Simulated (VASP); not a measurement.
Input of a VASP 6.6.1 run:

Contents of INCAR:

```
PREC = Accurate
ENCUT = 520
EDIFF = 1E-6
ISMEAR = 0
SIGMA = 0.1
LREAL = False
LASPH = True
NELM = 100
ALGO = Normal
ISIF = 2
LWAVE = False
LCHARG = False
GGA = PE
NBANDS = 20
```

KPOINTS

```
Automatic mesh
0
Gamma
  6 6 6
```

Contents of POSCAR:

```
Tl
1.0
    0.0000000000      3.2492284846      3.2492284846
    3.2492284846      0.0000000000      3.2492284846
    3.2492284846      3.2492284846      0.0000000000
Tl
2
Direct
    0.5000000000      0.5000000000      0.5000000000
    0.7500000000      0.7500000000      0.7500000000
```

Potentials or basis: VASP PAW PBE potentials, release 64 (Tl_d).

Launch:

```console
$ cat potpaw_PBE.64/Tl_d/POTCAR > POTCAR
$ mpirun -np 1 vasp_std > vasp.out
```

(1) What does it give for the band gap on the k mesh?

(2) Estimate the pressure.

Results:

(1) zero (bands 13 and 14 overlap by 4.11 eV).

(2) 7.8 GPa.

Caveat: the cell stands under pressure; spin-orbit coupling is left out, which moves the levels of the heavy elements.

Timing: the PBE single point behind this (2 atoms in its input) took 9.9 s of wall time on one MPI rank of Intel Xeon 6975P-C (Granite Rapids). The host was shared with other jobs.
